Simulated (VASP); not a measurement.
Write the native input for VASP 6.6.1 that does the following.

| Item | Value |
| --- | --- |
| Task | single point |
| Functional | PBE |
| Potentials or basis | VASP PAW PBE potentials, release 64 (As) |
| Cutoff | 500 eV |
| k mesh | 15 × 15 × 15 |
| Occupations | fermi-dirac, width 0.05 eV |
| Spin | no spin polarisation |
| Dipole correction | no |
| Further INCAR settings | ALGO = Normal; EDIFF = 1e-06; NBANDS = 8 |

The structure of As lies in POSCAR:

```
As
1.0
    0.0000000000      2.1301445538      2.1301445538
    2.1301445538      0.0000000000      2.1301445538
    2.1301445538      2.1301445538      0.0000000000
As
1
Direct
    0.0000000000      0.0000000000      0.0000000000
```

This isn't the form of As at room conditions, which is rhombohedral.

The input as run:

INCAR

```
PREC = Accurate
ENCUT = 500
EDIFF = 1E-6
ISMEAR = -1
SIGMA = 0.05
LREAL = F
LASPH = T
NELM = 120
ALGO = Normal
ISIF = 2
LWAVE = F
LCHARG = T
GGA = PE
LELF = T
LVHAR = T
NBANDS = 8
GGA_COMPAT = F
```

KPOINTS

```
Automatic mesh
0
Gamma
  15 15 15
```

Potentials or basis: VASP PAW PBE potentials, release 64 (As).

Run with:

```sh
$ cat potpaw_PBE.64/As/POTCAR > POTCAR
$ mpirun -np 1 vasp_std > vasp.out
```

Results of the run:

```
Pressure               : 0.0 GPa
Band gap on the k mesh : zero (an odd number of electrons rules out a gap without spin polarisation)
```

Caveat: an odd number of electrons without spin polarisation forces a metal; a magnetic or distorted state may lie lower.

Wall time 9.2 s on 1 thread of Intel Xeon 8481C (shared host), peak memory 0.14 GiB.
